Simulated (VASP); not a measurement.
# Mo in VASP: a series of runs

Mo is run at these levels: r2SCAN, PBEsol, B3LYP; tasks: single point.

Program: VASP 6.6.1. These are calculated values, not measurements. Logs are shortened: lines on timing, memory, paths and dates and some standing lists are left out, and cuts for length are marked.

### 1 The cell of the first run

The structure is cubic, space group Im-3m (No. 229). The conventional cell has a = 3.189 Å, b = 3.189 Å, c = 3.189 Å, α = 90.00°, β = 90.00°, γ = 90.00°. Within 3.6 Å of Mo (site symmetry m-3m) lie 14 Mo at 2.76 to 3.19 Å.

### 2 Single point, r2SCAN (16.21 Å³/atom)

POSCAR

```
Mo
1.0
   -1.5942980787      1.5942980787      1.5942980787
    1.5942980787     -1.5942980787      1.5942980787
    1.5942980787      1.5942980787     -1.5942980787
Mo
1
Direct
    0.0000000000      0.0000000000      0.0000000000
```

INCAR.step1

```
SYSTEM = Mo
PREC = Accurate
ENCUT = 550
ISMEAR = -1
SIGMA = 0.05
LREAL = .FALSE.
LASPH = .TRUE.
NELM = 120
NBANDS = 13
GGA = PE
ALGO = Normal
EDIFF = 1E-5
LWAVE = .TRUE.
LCHARG = .FALSE.
GGA_COMPAT = .FALSE.
```

INCAR.step2

```
SYSTEM = Mo
PREC = Accurate
ENCUT = 550
EDIFF = 1E-6
ISMEAR = -1
SIGMA = 0.05
LREAL = .FALSE.
LASPH = .TRUE.
NELM = 120
ALGO = Normal
ISIF = 2
LWAVE = .FALSE.
LCHARG = .TRUE.
METAGGA = R2SCAN
LMIXTAU = .TRUE.
LELF = .TRUE.
LVHAR = .TRUE.
NBANDS = 13
ISTART = 1
GGA_COMPAT = .FALSE.
```

KPOINTS

```
Automatic mesh
0
G
  12 12 12
  0 0 0
```

Potentials or basis: VASP PAW PBE potentials, release 64 (Mo_sv).

The run is started by

```console
cat potpaw_PBE.64/Mo_sv/POTCAR > POTCAR
cp INCAR.step1 INCAR
mpirun -np 1 vasp_std > vasp.out
cp INCAR.step2 INCAR
mpirun -np 1 vasp_std > vasp.out
```

OUTCAR:

```text
SYSTEM = Mo
   PREC = Accurate
   ENCUT = 550
   EDIFF = 1E-6
   ISMEAR = -1
   LREAL = .FALSE.
   LASPH = .TRUE.
   NELM = 120
   ISIF = 2
   METAGGA = R2SCAN
   ISTART = 1

 ion  position               nearest neighbor table
   1  0.000  0.000  0.000-

  LATTYP: Found a body centered cubic cell.
 ALAT       =     3.1885961574

  Lattice vectors:

 A1 = (  -1.5942980787,   1.5942980787,   1.5942980787)
 A2 = (   1.5942980787,  -1.5942980787,   1.5942980787)
 A3 = (   1.5942980787,   1.5942980787,  -1.5942980787)

Analysis of symmetry for initial positions (statically):
=====================================================================
 Subroutine PRICEL returns:
 Original cell was already a primitive cell.

 Routine SETGRP: Setting up the symmetry group for a
 body centered cubic supercell.

 Subroutine GETGRP returns: Found 48 space group operations
 (whereof 48 operations were pure point group operations)
 out of a pool of 48 trial point group operations.

The static configuration has the point symmetry O_h .

Analysis of symmetry for dynamics (positions and initial velocities):
=====================================================================
 Subroutine PRICEL returns:
 Original cell was already a primitive cell.

 Routine SETGRP: Setting up the symmetry group for a
 body centered cubic supercell.

 Subroutine GETGRP returns: Found 48 space group operations
 (whereof 48 operations were pure point group operations)
 out of a pool of 48 trial point group operations.

The dynamic configuration has the point symmetry O_h .

 Subroutine INISYM returns: Found 48 space group operations
 (whereof 48 operations are pure point group operations),
 and found     1 'primitive' translations

----------------------------------------------------------------------------------------

                                     Primitive cell

  volume of cell :      16.2095

  direct lattice vectors                    reciprocal lattice vectors
    -1.594298079  1.594298079  1.594298079     0.000000000  0.313617639  0.313617639
     1.594298079 -1.594298079  1.594298079     0.313617639  0.000000000  0.313617639
     1.594298079  1.594298079 -1.594298079     0.313617639  0.313617639  0.000000000

[... 84 lines left out ...]
   NSW    =      0    number of steps for IOM
   IBRION =     -1    ionic relax: 0-MD 1-quasi-New 2-CG
   NFREE  =      0    steps in history (QN), initial steepest desc. (CG)
   ISIF   =      2    stress and relaxation
   ISYM   =      2    0-nonsym 1-usesym 2-fastsym
   POTIM  = 0.5000    time-step for ionic-motion
   TEBEG  =    0.0;   TEEND  =   0.0 temperature during run
   PSTRESS=    0.0 pullay stress
   NELECT =      14.0000    total number of electrons
   NUPDOWN=      -1.0000    fix difference up-down
   EMIN   =  10.00;   EMAX   =-10.00  energy-range for DOS
   EFERMI =   0.00;   METHOD = LEGACY
   ISMEAR =    -1;   SIGMA  =   0.05  broadening in eV -4-tet -1-fermi 0-gaus
   EFERMI_NEDOS =   21; number of points for ismear=-14 and -15
   IALGO  =     38    algorithm
   IMIX   =      4    mixing-type and parameters
     AMIX     =   0.40;   BMIX     =  1.00
     AMIX_MAG =   1.60;   BMIX_MAG =  1.00
  volume/ion in A,a.u.               =      16.21       109.39
  Fermi-wavevector in a.u.,A,eV,Ry     =   1.559055  2.946186 33.071018  2.430651
  Thomas-Fermi vector in A             =   2.662469
   LORBIT       =      0    0 simple, 1 ext, 2 COOP (PROOUT), +10 PAW based schemes
   METAGGA = R2SCAN    functional components
   LHFCALC =     F    Hartree Fock is set to
   AEXX    =    0.0000 exact exchange contribution
   IVDW    =     0    specifies the selected vdW correction
   LEPSILON=     F    determine dielectric tensor
   LRPA    =     F    only Hartree local field effects (RPA)
 non-spin polarized calculation
  energy-cutoff  :      550.00
  volume of cell :       16.21
 maximum number of plane-waves:       490
 NGX is ok and might be reduce to    24

 number of electron      14.0000000 magnetization

 Free energy of the ion-electron system (eV)
  ---------------------------------------------------
  ext. energy  EPLUGINS =         0.00000000
  ---------------------------------------------------
  free energy    TOTEN  =       -26.08156102 eV

  energy without entropy =      -26.07897042  energy(sigma->0) =      -26.08026572

 E-fermi :  11.9698     XC(G=0): -14.4063

 val. band max:       11.9046401154   @ k =   0.5000   0.5000   0.0833
 cond. band min:      11.9698096565   @ k =  -0.3333   0.3333   0.2500
 fundamental gap:      0.0651695412
 Fermi energy:        11.9697752704

 k-point     1 :       0.0000    0.0000    0.0000
  band No.  band energies     occupation
      1     -51.2442      2.00000
      2     -23.8001      2.00000
      3     -23.8001      2.00000
      4     -23.8001      2.00000
      5       4.4291      2.00000
      6      10.6179      2.00000
      7      10.6179      2.00000
      8      10.6179      2.00000
      9      13.8288      0.00000
     10      13.8288      0.00000
     11      27.4107      0.00000
     12      27.4107      0.00000
     13      27.4107      0.00000
[... 354 lines left out ...]
  band No.  band energies     occupation
      1     -50.9857      2.00000
      2     -25.0564      2.00000
      3     -24.2919      2.00000
      4     -23.8994      2.00000
      5       7.1705      2.00000
      6       8.5413      2.00000
      7      12.1351      0.07071
      8      13.9518      0.00000
      9      14.4856      0.00000
     10      18.2720      0.00000
     11      23.1298      0.00000
     12      24.9183      0.00000
     13      28.3146      0.00000

 [... further k-points ...]

------------------------ aborting loop because EDIFF is reached ----------------------------------------

  FORCE on cell =-STRESS in cart. coord.  units (eV):
  Direction    XX          YY          ZZ          XY          YZ          ZX
  --------------------------------------------------------------------------------------
  -------------------------------------------------------------------------------------
  Total       -0.8494943     -0.8494943     -0.8494943      0.0000000      0.0000000      0.0000000
  in kB      -83.9658165    -83.9658165    -83.9658165      0.0000000      0.0000000      0.0000000
  external PRESSURE =     -83.9658165 kB  Pullay stress =       0.0000000 kB

 VOLUME and BASIS-vectors are now :
 -----------------------------------------------------------------------------
  energy-cutoff  :      550.00
  volume of cell :       16.21
      direct lattice vectors                 reciprocal lattice vectors
    -1.594298079  1.594298079  1.594298079     0.000000000  0.313617639  0.313617639
     1.594298079 -1.594298079  1.594298079     0.313617639  0.000000000  0.313617639
     1.594298079  1.594298079 -1.594298079     0.313617639  0.313617639  0.000000000

 POSITION                                       TOTAL-FORCE (eV/Angst)
 -----------------------------------------------------------------------------------
      0.00000      0.00000      0.00000         0.000000      0.000000      0.000000
 -----------------------------------------------------------------------------------
    total drift:                                0.000000      0.000000      0.000000

  FREE ENERGIE OF THE ION-ELECTRON SYSTEM (eV)
  ---------------------------------------------------
  free  energy   TOTEN  =       -26.0815610152 eV

  energy  without entropy=      -26.0789704216  energy(sigma->0) =      -26.08026572
```

OUTCAR.step1:

```text
SYSTEM = Mo
   PREC = Accurate
   ENCUT = 550
   ISMEAR = -1
   LREAL = .FALSE.
   LASPH = .TRUE.
[... 601 lines left out ...]
 -----------------------------------------------------------------------------------
      0.00000      0.00000      0.00000         0.000000      0.000000     -0.000000
 -----------------------------------------------------------------------------------
    total drift:                               -0.000000      0.000000     -0.000000

  FREE ENERGIE OF THE ION-ELECTRON SYSTEM (eV)
  ---------------------------------------------------
  free  energy   TOTEN  =       -10.9436596969 eV

  energy  without entropy=      -10.9410081460  energy(sigma->0) =      -10.94233392
```

It took 22 s on 1 thread of Intel Xeon 6975P-C (Granite Rapids), shared host; peak memory 0.15 GiB.

Results:

| Property | Result |
| --- | --- |
| Free energy | -26.0816 eV |
| Pressure | -8.4 GPa |
| Band gap on the k mesh | zero (bands 7 and 8 overlap by 5.29 eV) |

Levels at points of the mesh, in eV from the Fermi level:
```csv
k point,band 5,band 6,band 7,band 8,band 9,band 10
"(0.00, 0.00, 0.00)",-7.54,-1.35,-1.35,-1.35,1.86,1.86
"(0.50, 0.00, 0.00)",-5.37,-3.41,1.44,1.81,2.49,4.68
"(0.50, 0.50, 0.50)",-5.35,-5.35,3.94,3.94,3.94,9.18
```

Caveat: the cell stands under tension; the PAW data sets were made with another functional, which shifts forces and pressure a little.

### 3 Single point, PBEsol

This run uses another cell than the first one, of 16.53 Å³/atom.

INCAR

```
SYSTEM = Mo
PREC = Accurate
ENCUT = 500
EDIFF = 1E-6
ISMEAR = -1
SIGMA = 0.05
LREAL = .FALSE.
LASPH = .TRUE.
NELM = 120
ALGO = Normal
ISIF = 2
LWAVE = .FALSE.
LCHARG = .FALSE.
GGA = PS
NBANDS = 13
GGA_COMPAT = .FALSE.
```

KPOINTS is that of step 2.

POSCAR

```
Mo
1.0
   -1.6154851513      1.6154851513      1.5838089719
    1.6154851513     -1.6154851513      1.5838089719
    1.6154851513      1.6154851513     -1.5838089719
Mo
1
Direct
    0.0000000000      0.0000000000      0.0000000000
```

Potentials or basis: VASP PAW PBE potentials, release 64 (Mo_sv).

The run is started by

```console
cat potpaw_PBE.64/Mo_sv/POTCAR > POTCAR
mpirun -np 1 vasp_std > vasp.out
```

Run time: 9.6 s. Hardware: 1 thread of Intel Xeon 6975P-C (Granite Rapids), shared host; peak memory 0.15 GiB.

It converged, with:

```yaml
Free_energy: -11.7199 eV
Pressure: -17.9 GPa
Band_gap_on_the_k_mesh: zero (bands 7 and 8 overlap by 4.87 eV)
```

Stress tensor (GPa, compression positive):
```
-20.00   0.00   0.00
  0.00 -20.00   0.00
  0.00   0.00 -13.60
```

Levels at points of the mesh, in eV from the Fermi level:
```tsv
k point	band 4	band 5	band 6	band 7	band 8	band 9	band 10	band 11
(0.00, 0.00, 0.00)	-34.54	-7.04	-1.35	-1.14	-1.14	1.46	1.73	14.65
(0.50, 0.00, 0.00)	-34.56	-4.98	-3.18	1.51	1.66	2.26	4.46	10.91
(0.50, 0.50, 0.00)	-34.55	-4.96	-2.95	1.36	1.42	2.09	4.42	10.72
(0.50, 0.50, 0.50)	-35.33	-5.03	-4.98	3.73	3.73	3.79	8.48	8.48
```

Caveat: the stress differs along the axes, from -20 to -14 GPa; the PAW data sets were made with another functional, which shifts forces and pressure a little.

### 4 Single point, PBEsol

This run uses another cell than the first one, of 17.19 Å³/atom.

INCAR

```
SYSTEM = Mo
ALGO     = Normal         ! electronic algorithm
EDIFF    = 1E-6           ! SCF threshold, eV
ENCUT    = 500            ! plane-wave cutoff, eV
GGA      = PS             ! functional
GGA_COMPAT= .FALSE.      
ISIF     = 2              ! what is computed and relaxed
ISMEAR   = -1             ! smearing method
LASPH    = .TRUE.         ! aspherical terms in the spheres
LCHARG   = .FALSE.        ! write CHGCAR
LREAL    = .FALSE.        ! projectors in reciprocal space
LWAVE    = .FALSE.        ! write WAVECAR
NBANDS   = 13             ! bands
NELM     = 120            ! most SCF steps
PREC     = Accurate       ! precision mode
SIGMA    = 0.05           ! smearing width, eV
```

KPOINTS

```
k-points
0
G
  12 12 12
  0 0 0
```

POSCAR

```
Mo
1.0
   -1.6471613308      1.6471613308      1.5838089719
    1.6471613308     -1.6471613308      1.5838089719
    1.6471613308      1.6471613308     -1.5838089719
Mo
1
Direct
    0.0000000000      0.0000000000      0.0000000000
```

Potentials or basis: VASP PAW PBE potentials, release 64 (Mo_sv).

The run is started by

```console
cat potpaw_PBE.64/Mo_sv/POTCAR > POTCAR
mpirun -np 1 vasp_std > vasp.out
```

OUTCAR:

```text
SYSTEM = Mo
   EDIFF = 1E-6
   ENCUT = 500
   GGA = PS
   ISIF = 2
   ISMEAR = -1
   LASPH = .TRUE.
   LREAL = .FALSE.
   NELM = 120
   PREC = Accurate

 ion  position               nearest neighbor table
   1  0.000  0.000  0.000-

  LATTYP: Found a body centered tetragonal cell.
 ALAT       =     3.2943226616
 C/A-ratio  =     0.9615384615

  Lattice vectors:

 A1 = (  -1.6471613308,   1.6471613308,   1.5838089719)
 A2 = (   1.6471613308,  -1.6471613308,   1.5838089719)
 A3 = (   1.6471613308,   1.6471613308,  -1.5838089719)

Analysis of symmetry for initial positions (statically):
=====================================================================
 Subroutine PRICEL returns:
 Original cell was already a primitive cell.

 Routine SETGRP: Setting up the symmetry group for a
 body centered tetragonal supercell.

 Subroutine GETGRP returns: Found 16 space group operations
 (whereof 16 operations were pure point group operations)
 out of a pool of 16 trial point group operations.

The static configuration has the point symmetry D_4h.

Analysis of symmetry for dynamics (positions and initial velocities):
[... 171 lines left out ...]
      6       9.5449      2.00000
      7       9.9559      2.00000
      8       9.9559      2.00000
      9      12.2064      0.00000
     10      12.7142      0.00000
     11      25.4204      0.00000
     12      25.4204      0.00000
     13      26.1398      0.00000
[... 354 lines left out ...]
  band No.  band energies     occupation
      1     -50.0450      2.00000
      2     -24.4604      2.00000
      3     -23.9865      2.00000
      4     -23.7487      2.00000
      5       7.0293      2.00000
      6       8.3963      2.00000
      7       9.3292      2.00000
      8      12.0270      0.00000
      9      12.9258      0.00000
     10      14.6396      0.00000
     11      23.5902      0.00000
     12      25.0811      0.00000
     13      27.6633      0.00000

 [... further k-points ...]

------------------------ aborting loop because EDIFF is reached ----------------------------------------

  FORCE on cell =-STRESS in cart. coord.  units (eV):
  Direction    XX          YY          ZZ          XY          YZ          ZX
  --------------------------------------------------------------------------------------
  -------------------------------------------------------------------------------------
  Total       -3.0760190     -3.0760190     -1.8408932      0.0000000      0.0000000      0.0000000
  in kB     -286.7243183   -286.7243183   -171.5947913      0.0000000      0.0000000      0.0000000
  external PRESSURE =    -248.3478093 kB  Pullay stress =       0.0000000 kB

 VOLUME and BASIS-vectors are now :
 -----------------------------------------------------------------------------
  energy-cutoff  :      500.00
  volume of cell :       17.19
      direct lattice vectors                 reciprocal lattice vectors
    -1.647161331  1.647161331  1.583808972     0.000000000  0.303552537  0.315694638
     1.647161331 -1.647161331  1.583808972     0.303552537  0.000000000  0.315694638
     1.647161331  1.647161331 -1.583808972     0.303552537  0.303552537  0.000000000

 POSITION                                       TOTAL-FORCE (eV/Angst)
 -----------------------------------------------------------------------------------
      0.00000      0.00000      0.00000         0.000000      0.000000      0.000000
 -----------------------------------------------------------------------------------
    total drift:                                0.000000      0.000000      0.000000

  FREE ENERGIE OF THE ION-ELECTRON SYSTEM (eV)
  ---------------------------------------------------
  free  energy   TOTEN  =       -11.6198641006 eV

  energy  without entropy=      -11.6163694771  energy(sigma->0) =      -11.61811679
```

OSZICAR:

```text
N       E                     dE             d eps       ncg     rms          rms(c)
DAV:   1     0.898349672726E+02    0.89835E+02   -0.78332E+03  4270   0.107E+03
DAV:   2    -0.113244705050E+02   -0.10116E+03   -0.97562E+02  4908   0.305E+02
DAV:   3    -0.124775656820E+02   -0.11531E+01   -0.11498E+01  4723   0.324E+01
DAV:   4    -0.124802891452E+02   -0.27235E-02   -0.27234E-02  4748   0.191E+00
DAV:   5    -0.124803075681E+02   -0.18423E-04   -0.18422E-04  4783   0.139E-01    0.129E+01
DAV:   6    -0.117132218363E+02    0.76709E+00   -0.99320E-01  4343   0.118E+01    0.280E+00
DAV:   7    -0.116260769121E+02    0.87145E-01   -0.13643E-01  4773   0.407E+00    0.115E+00
DAV:   8    -0.116198295977E+02    0.62473E-02   -0.47153E-03  4443   0.846E-01    0.248E-01
DAV:   9    -0.116198543699E+02   -0.24772E-04   -0.12863E-04  4977   0.136E-01    0.872E-02
DAV:  10    -0.116198641683E+02   -0.97984E-05   -0.88059E-06  4443   0.311E-02    0.225E-03
DAV:  11    -0.116198641006E+02    0.67706E-07   -0.13689E-07  2489   0.432E-03
   1 F= -.11619864E+02 E0= -.11618117E+02  d E =-.349462E-02
```

stdout:

```text
POSCAR found type information on POSCAR Mo
 POSCAR found :  1 types and       1 ions
 scaLAPACK will be used
 -----------------------------------------------------------------------------
|                                                                             |
|                                                                             |
|     You enforced a specific xc type in the INCAR file but a different       |
|     I HOPE YOU KNOW WHAT YOU ARE DOING!                                     |
|                                                                             |
 -----------------------------------------------------------------------------

 LDA part: xc-table for (Slater+PW92), standard interpolation
 POSCAR, INCAR and KPOINTS ok, starting setup
 FFT: planning ... GRIDC
 FFT: planning ... GRID_SOFT
 FFT: planning ... GRID
 WAVECAR not read
 entering main loop
```

It took 9.9 s on 1 thread of Intel Xeon 6975P-C (Granite Rapids), shared host; peak memory 0.16 GiB.

What came out:

```
Free energy            : -11.6199 eV
Pressure               : -24.8 GPa
Band gap on the k mesh : zero (bands 7 and 8 overlap by 4.59 eV)
```

Stress tensor (GPa, compression positive):
```
-28.67   0.00   0.00
  0.00 -28.67   0.00
  0.00   0.00 -17.16
```

Caveat: the stress differs along the axes, from -29 to -17 GPa; the PAW data sets were made with another functional, which shifts forces and pressure a little.

[end of part 1 of 2]

The gap in the log of VASP goes by the Fermi energy; the results here count the filled bands.